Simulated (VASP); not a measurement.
Input of a VASP 6.6.1 run:

Contents of INCAR:

```
SYSTEM = Te2Pt
PREC = Accurate ; ENCUT = 400
EDIFF = 1E-6 ; ISMEAR = 0
SIGMA = 0.02 ; LREAL = .FALSE.
LASPH = .TRUE. ; NELM = 120
ALGO = Normal ; ISIF = 2
LWAVE = .FALSE. ; LCHARG = .FALSE.
LDIPOL = .TRUE. ; IDIPOL = 3
DIPOL = 0.5 0.5 0.500 ; GGA = PE
IVDW = 12 ; NBANDS = 18
GGA_COMPAT = .FALSE. ; NELMDL = -8
```

The input KPOINTS:

```
regular mesh
0
G
  9 9 1
  0 0 0
```

POSCAR

```
Te2Pt
1.0
    3.8940000000      0.0000000000      0.0000000000
   -1.9470000000      3.3723029223      0.0000000000
    0.0000000000      0.0000000000     32.0000000000
Pt Te
1 2
Direct
    0.0000000000      0.0000000000      0.5000000000
    0.3333333333      0.6666666667      0.5474375000
    0.6666666667      0.3333333333      0.4525625000
```

Potentials or basis: VASP PAW PBE potentials, release 64 (Pt, Te).

Run with:

```bash
$ cat potpaw_PBE.64/Pt/POTCAR potpaw_PBE.64/Te/POTCAR > POTCAR
$ mpirun -np 1 vasp_std > vasp.out
```

Task: What does it give for the largest force?

Result: 0.712 eV/Å.

Task: Predict the dispersion energy per atom.

Result: -0.353 eV.

Task: Predict the band gap on the k mesh.

Result: 0.20 eV (least direct gap 0.93 eV).

Forces on the atoms (eV/Å):
```
Pt   0.000  0.000  0.000
Te   0.000  0.000 -0.712
Te   0.000  0.000  0.712
```

Caveat: spin-orbit coupling is left out, which moves the levels of the heavy elements.

Cost: the PBE+D3(BJ) single point behind this (3 atoms in its input) took 2 min of wall time on one MPI rank of Intel Xeon 8481C. The host was shared, so the time is rough.
